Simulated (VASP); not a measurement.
Set up this calculation in VASP 6.6.1, as the native input.

```
Task                   : single point
Functional             : PBE
Potentials or basis    : VASP PAW PBE potentials, release 64 (Si, O)
Cutoff                 : 600 eV
k mesh                 : 4 × 4 × 8
Occupations            : gaussian, width 0.1 eV
Spin                   : no spin polarisation
Dipole correction      : no
Further INCAR settings : ALGO = Normal; EDIFF = 1e-06; NBANDS = 25
```

The structure of SiO2 lies in POSCAR:

```
SiO2
1.0
    4.4817725152      0.0000000000      0.0000000000
    0.0000000000      4.4817725152      0.0000000000
    0.0000000000      0.0000000000      2.5746913979
Si O
2 4
Direct
    0.0000000000      0.0000000000      0.0000000000
    0.5000000000      0.5000000000      0.5000000000
    0.6940000000      0.6940000000      0.0000000000
    0.3060000000      0.3060000000      0.0000000000
    0.8060000000      0.1940000000      0.5000000000
    0.1940000000      0.8060000000      0.5000000000
```

The input as run:

INCAR

```
  PREC = Accurate
  ENCUT = 600
  EDIFF = 1E-6
  ISMEAR = 0
  SIGMA = 0.1
  LREAL = False
  LASPH = True
  NELM = 120
  ALGO = Normal
  ISIF = 2
  LWAVE = False
  LCHARG = True
  GGA = PE
  LELF = True
  LVHAR = True
  NBANDS = 25
  GGA_COMPAT = False
```

KPOINTS

```
Automatic mesh
0
Gamma
  4 4 8
```

Potentials or basis: VASP PAW PBE potentials, release 64 (Si, O).

Launch:

```sh
$ cat potpaw_PBE.64/Si/POTCAR potpaw_PBE.64/O/POTCAR > POTCAR
$ mpirun -np 1 vasp_std > vasp.out
```

It gave:

| Property | Result |
| --- | --- |
| Pressure | -12.5 GPa |
| Largest force | 1.514 eV/Å |
| Band gap on the k mesh | 4.08 eV |

Caveat: the stress differs along the axes, from -26 to 14 GPa; forces of over 1 eV/Å act on the atoms, so gaps and moduli don't describe the material at rest.

Wall time 28 s on 1 thread of Intel(R) Xeon(R) Processor (Emerald Rapids), on a shared host, peak memory 0.19 GiB.
